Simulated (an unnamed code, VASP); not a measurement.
# Two plane-wave programs on Ag

```
CELL_PARAMETERS angstrom
0.00000 2.04310 2.04310
2.12482 0.00000 2.04310
2.12482 2.04310 0.00000
ATOMIC_POSITIONS crystal
Ag 0.00000 0.00000 0.00000
```

Change from the starting cell: strain +0.0400 x Voigt [1, 0, 0, 0, 0, 0], atoms carried along.

Alike in both runs: task single point; functional PBE; k mesh 20 × 20 × 20; occupations gaussian, width 0.15 eV; no spin polarisation.

|  | VASP | unnamed code |
| --- | --- | --- |
| version | VASP 6.6.1 | unnamed code |
| potentials or method | VASP PAW PBE potentials, release 64 (Ag) | scalar-relativistic, plane waves, PAW |
| plane-wave cutoff (eV) | 520 | 420 |
| valence electrons in the cell | 11 | 19 |

```tsv
	VASP	unnamed code	unnamed code less VASP
gap on the k mesh at the Fermi level (eV)	none	none	-
pressure (GPa)	0.4	0.6	+0.12
traceless stress, the component that is largest in VASP (GPa)	-1.07	-1.08	-0.004
```

A gap of «none» marks a metal or a gap that the smearing closes. With one functional, cell and mesh, what is left measures potentials, basis and numerics. VASP's potentials hold 11 valence electrons a cell and the unnamed code's 19, so a difference there can come from the potentials and not from the codes.

Cost of the runs:

|  | VASP | unnamed code |
| --- | --- | --- |
| wall time | not given | 7.9 s |
| run on | 1 core | 1 thread |
| processor | Intel Xeon 6975P-C (Granite Rapids) | Arm Neoverse V1 |
| launch command | `mpirun -np 1 vasp_std > vasp.out` | `dft run input.yaml --threads 1 --pin off --max-ram 2560MiB --backend cpu --events-out ev --progress --plain --runs-dir out` |

Each time is that of a single run on a host shared with other jobs, which can slow it. A run may also have computed things that aren't shown. The unnamed code was a development build.
